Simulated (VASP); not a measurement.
# Co (Pm-3m) in VASP: further runs, part 2 of 2

VASP 6.6.1. Earlier steps stand in the parts before.

**5. Single point, LDA, collinear spin, ferromagnetic start**

This run uses another cell than the first one, of 11.47 Å³/atom.

INCAR

```
  PREC = Accurate
  ENCUT = 600
  EDIFF = 1E-6
  ISMEAR = -1
  SIGMA = 0.05
  LREAL = False
  LASPH = True
  NELM = 200
  ALGO = Normal
  ISIF = 2
  LWAVE = False
  LCHARG = False
  ISPIN = 2
  MAGMOM = 1.7
  LORBIT = 11
  LMAXMIX = 4
  GGA = CA
  NBANDS = 14
  GGA_COMPAT = False
```

KPOINTS

```
Automatic mesh
0
Gamma
  17 17 17
```

POSCAR

```
Co
1.0
    2.2554270947      0.0000000000      0.0000000000
    0.0000000000      2.2554270947      0.0000000000
    0.0000000000      0.0000000000      2.2554270947
Co
1
Direct
    0.0000000000      0.0000000000      0.0000000000
```

Potentials or basis: VASP PAW LDA potentials, release 64 (Co).

The run is started by

```sh
$ cat potpaw_LDA.64/Co/POTCAR > POTCAR
$ mpirun -np 1 vasp_std > vasp.out
```

OUTCAR:

```text
PREC = Accurate
   ENCUT = 600
   EDIFF = 1E-6
   ISMEAR = -1
   LREAL = False
   LASPH = True
   NELM = 200
   ISIF = 2
   ISPIN = 2
   LORBIT = 11
   GGA = CA

 ion  position               nearest neighbor table
   1  0.000  0.000  0.000-

  LATTYP: Found a simple cubic cell.
 ALAT       =     2.2554270947

  Lattice vectors:

 A1 = (   2.2554270947,   0.0000000000,   0.0000000000)
 A2 = (   0.0000000000,   2.2554270947,   0.0000000000)
 A3 = (   0.0000000000,   0.0000000000,   2.2554270947)

Analysis of symmetry for initial positions (statically):
=====================================================================
 Subroutine PRICEL returns:
 Original cell was already a primitive cell.

 Routine SETGRP: Setting up the symmetry group for a
 simple cubic supercell.

 Subroutine GETGRP returns: Found 48 space group operations
 (whereof 48 operations were pure point group operations)
 out of a pool of 48 trial point group operations.

The static configuration has the point symmetry O_h .

Analysis of symmetry for dynamics (positions and initial velocities):
=====================================================================
 Subroutine PRICEL returns:
 Original cell was already a primitive cell.

 Routine SETGRP: Setting up the symmetry group for a
 simple cubic supercell.

 Subroutine GETGRP returns: Found 48 space group operations
 (whereof 48 operations were pure point group operations)
 out of a pool of 48 trial point group operations.

The dynamic configuration has the point symmetry O_h .

Analysis of structural, dynamic, and magnetic symmetry:
=====================================================================
 Subroutine PRICEL returns:
 Original cell was already a primitive cell.

 Routine SETGRP: Setting up the symmetry group for a
 simple cubic supercell.

 Subroutine GETGRP returns: Found 48 space group operations
 (whereof 48 operations were pure point group operations)
 out of a pool of 48 trial point group operations.

The overall configuration has the point symmetry O_h .

 Subroutine INISYM returns: Found 48 space group operations
 (whereof 48 operations are pure point group operations),
 and found     1 'primitive' translations

----------------------------------------------------------------------------------------

                                     Primitive cell

  volume of cell :      11.4732

  direct lattice vectors                    reciprocal lattice vectors
     2.255427095  0.000000000  0.000000000     0.443375005  0.000000000  0.000000000
     0.000000000  2.255427095  0.000000000     0.000000000  0.443375005  0.000000000
     0.000000000  0.000000000  2.255427095     0.000000000  0.000000000  0.443375005

  length of vectors
     2.255427095  2.255427095  2.255427095     0.443375005  0.443375005  0.443375005

  position of ions in fractional coordinates (direct lattice)
     0.000000000  0.000000000  0.000000000

  ion indices of the primitive-cell ions
   primitive index   ion index
                 1           1

----------------------------------------------------------------------------------------

 KPOINTS: Automatic mesh

Automatic generation of k-mesh.
 Grid dimensions read from file:
 generate k-points for:   17   17   17

 Generating k-lattice:

  Cartesian coordinates                     Fractional coordinates (reciprocal lattice)
[... 70 lines left out ...]
   PSTRESS=    0.0 pullay stress
   NELECT =       9.0000    total number of electrons
   NUPDOWN=      -1.0000    fix difference up-down
   EMIN   =  10.00;   EMAX   =-10.00  energy-range for DOS
   EFERMI =   0.00;   METHOD = LEGACY
   ISMEAR =    -1;   SIGMA  =   0.05  broadening in eV -4-tet -1-fermi 0-gaus
   EFERMI_NEDOS =   21; number of points for ismear=-14 and -15
   IALGO  =     38    algorithm
   IMIX   =      4    mixing-type and parameters
     AMIX     =   0.40;   BMIX     =  1.00
     AMIX_MAG =   1.60;   BMIX_MAG =  1.00
  volume/ion in A,a.u.               =      11.47        77.43
  Fermi-wavevector in a.u.,A,eV,Ry     =   1.509826  2.853157 31.015491  2.279574
  Thomas-Fermi vector in A             =   2.620097
   LORBIT       =     11    0 simple, 1 ext, 2 COOP (PROOUT), +10 PAW based schemes
   GGA     = CA    functional components
   LHFCALC =     F    Hartree Fock is set to
   AEXX    =    0.0000 exact exchange contribution
   IVDW    =     0    specifies the selected vdW correction
   LEPSILON=     F    determine dielectric tensor
   LRPA    =     F    only Hartree local field effects (RPA)
 spin polarized calculation
  energy-cutoff  :      600.00
  volume of cell :       11.47
 maximum number of plane-waves:       395
 NGX is ok and might be reduce to    18

 number of electron       8.9999990 magnetization       1.4701412

 Free energy of the ion-electron system (eV)
  ---------------------------------------------------
  ext. energy  EPLUGINS =         0.00000000
  ---------------------------------------------------
  free energy    TOTEN  =        -7.26868084 eV

  energy without entropy =       -7.25612083  energy(sigma->0) =       -7.26240084

 E-fermi :   9.3752     XC(G=0): -13.3053

 val. band max:        9.3741581347   @ k =   0.4706   0.4706   0.0000
 cond. band min:       9.3778476954   @ k =   0.4706   0.3529   0.2941
 fundamental gap:      0.0036895607
 Fermi energy:         9.3751977953

 spin component 1

 k-point     1 :       0.0000    0.0000    0.0000
  band No.  band energies     occupation
      1       0.6611      1.00000
      2       4.8811      1.00000
      3       4.8811      1.00000
      4       8.9085      0.99991
      5       8.9085      0.99991
      6       8.9085      0.99991
      7      29.7053      0.00000
      8      29.7053      0.00000
      9      29.7053      0.00000
     10      33.9214      0.00000
     11      33.9214      0.00000
     12      38.7239      0.00000
     13      46.7416      0.00000
     14      51.6701      0.00000
[... 379 lines left out ...]
      3       6.3395      1.00000
      4       7.6046      1.00000
      5       8.8604      0.99997
      6       9.2862      0.85577
      7      14.0395      0.00000
      8      31.4246      0.00000
      9      34.3401      0.00000
     10      36.0004      0.00000
     11      38.1229      0.00000
     12      40.5002      0.00000
     13      42.8714      0.00000
     14      44.3217      0.00000

 [... further k-points ...]

 spin component 2

 k-point     1 :       0.0000    0.0000    0.0000
  band No.  band energies     occupation
      1       0.9008      1.00000
      2       5.9106      1.00000
      3       5.9106      1.00000
      4      10.5301      0.00000
      5      10.5301      0.00000
      6      10.5301      0.00000
      7      30.0385      0.00000
      8      30.0385      0.00000
      9      30.0385      0.00000
     10      34.3722      0.00000
     11      34.3722      0.00000
     12      38.9707      0.00000
     13      49.8240      0.00000
     14      51.9939      0.00000
[... 379 lines left out ...]
      3       7.2278      1.00000
      4       9.1055      0.99548
      5      10.1140      0.00000
      6      10.4771      0.00000
      7      14.9272      0.00000
      8      31.7139      0.00000
      9      34.8081      0.00000
     10      36.1896      0.00000
     11      38.5747      0.00000
     12      40.8827      0.00000
     13      43.3885      0.00000
     14      44.6167      0.00000

 [... further k-points ...]

------------------------ aborting loop because EDIFF is reached ----------------------------------------

  FORCE on cell =-STRESS in cart. coord.  units (eV):
  Direction    XX          YY          ZZ          XY          YZ          ZX
  --------------------------------------------------------------------------------------
  -------------------------------------------------------------------------------------
  Total       -0.1248665     -0.1248665     -0.1248665      0.0000000      0.0000000     -0.0000000
  in kB      -17.4369388    -17.4369388    -17.4369388      0.0000000      0.0000000     -0.0000000
  external PRESSURE =     -17.4369388 kB  Pullay stress =       0.0000000 kB

 VOLUME and BASIS-vectors are now :
 -----------------------------------------------------------------------------
  energy-cutoff  :      600.00
  volume of cell :       11.47
      direct lattice vectors                 reciprocal lattice vectors
     2.255427095  0.000000000  0.000000000     0.443375005  0.000000000  0.000000000
     0.000000000  2.255427095  0.000000000     0.000000000  0.443375005  0.000000000
     0.000000000  0.000000000  2.255427095     0.000000000  0.000000000  0.443375005

 POSITION                                       TOTAL-FORCE (eV/Angst)
 -----------------------------------------------------------------------------------
      0.00000      0.00000      0.00000         0.000000      0.000000      0.000000
 -----------------------------------------------------------------------------------
    total drift:                               -0.000000      0.000000      0.000000

  FREE ENERGIE OF THE ION-ELECTRON SYSTEM (eV)
  ---------------------------------------------------
  free  energy   TOTEN  =        -7.2686808382 eV

  energy  without entropy=       -7.2561208340  energy(sigma->0) =       -7.26240084

 total charge

# of ion       s       p       d       tot
------------------------------------------
    1        0.530   0.463   7.378   8.371

 magnetization (x)

# of ion       s       p       d       tot
------------------------------------------
    1        0.006   0.002   1.453   1.460
```

Run time: 50 s. Hardware: 1 thread of Intel Xeon 8481C, shared host; peak memory 0.15 GiB.

What came out:

```
Free energy                                           : -7.2687 eV
Pressure                                              : -1.7 GPa
Net moment                                            : 1.47 μB per cell
Site moments                                          : Co +1.46 μB
Valence electrons inside the program's atomic spheres : Co 8.37
```

Levels at points of the mesh, in eV from the Fermi level:
Spin up:
```
           k point  band 2  band 3  band 4  band 5  band 6  band 7  band 8  band 9
(0.00, 0.00, 0.00)   -4.49   -4.49   -0.47   -0.47   -0.47   20.33   20.33   20.33
```
Spin down:
```tsv
k point	band 1	band 2	band 3	band 4	band 5	band 6	band 7	band 8
(0.00, 0.00, 0.00)	-8.47	-3.46	-3.46	1.15	1.15	1.15	20.66	20.66
```
